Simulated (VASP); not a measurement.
Write the native input for VASP 6.6.1 that does the following.

```
Task                    : single point
Functional              : PBE
Potentials or basis     : VASP PAW PBE potentials, release 64 (Sn_d)
Cutoff                  : 520 eV
k mesh                  : 13 × 13 × 7
Occupations             : fermi-dirac, width 0.05 eV
Spin                    : no spin polarisation
Dipole correction       : no
k mesh for the DOS      : 20 × 20 × 11
Occupations for the DOS : tetrahedron
Further INCAR settings  : ALGO = Normal; EDIFF = 1e-06
```

The system is Sn.

```
CELL_PARAMETERS angstrom
3.02516 0.00000 0.00000
-1.51258 2.61986 0.00000
0.00000 0.00000 4.89762
ATOMIC_POSITIONS crystal
Sn 0.33333 0.66667 0.25000
Sn 0.66667 0.33333 0.75000
```

This isn't the form of Sn at room conditions, which is tetragonal (white tin).

The input as run:

POSCAR

```
Sn
1.0
    3.0251553507      0.0000000000      0.0000000000
   -1.5125776754      2.6198613841      0.0000000000
    0.0000000000      0.0000000000      4.8976165475
Sn
2
Direct
    0.3333333333      0.6666666667      0.2500000000
    0.6666666667      0.3333333333      0.7500000000
```

INCAR.step1

```
PREC = Accurate
ENCUT = 520
EDIFF = 1E-6
ISMEAR = -1
SIGMA = 0.05
LREAL = F
LASPH = T
NELM = 80
ALGO = Normal
ISIF = 2
LWAVE = F
LCHARG = T
GGA = PE
NBANDS = 21
```

KPOINTS.step1

```
regular mesh
0
Gamma
  13 13 7
```

INCAR.step2

```
PREC = Accurate
ENCUT = 520
EDIFF = 1E-6
ISMEAR = -5
SIGMA = 0.05
LREAL = F
LASPH = T
NELM = 80
ALGO = Normal
ISIF = 2
LWAVE = F
LCHARG = F
GGA = PE
LORBIT = 11
NEDOS = 1001
ICHARG = 11
```

KPOINTS.step2

```
regular mesh
0
Gamma
  20 20 11
```

Potentials or basis: VASP PAW PBE potentials, release 64 (Sn_d).

The run is started by

```sh
$ cat potpaw_PBE.64/Sn_d/POTCAR > POTCAR
$ cp INCAR.step1 INCAR
$ cp KPOINTS.step1 KPOINTS
$ mpirun -np 1 vasp_std > vasp.out
$ cp INCAR.step2 INCAR
$ cp KPOINTS.step2 KPOINTS
$ mpirun -np 1 vasp_std > vasp.out
```

It gave:

| Quantity | Value |
| --- | --- |
| Valence electrons inside the program's atomic spheres | Sn 12.50 |

Run time: 100 s on 1 thread of Intel(R) Xeon(R) Platinum 8259CL CPU @ 2.50GHz (Skylake/Cascade Lake), with other jobs on the host, peak memory 0.27 GiB.
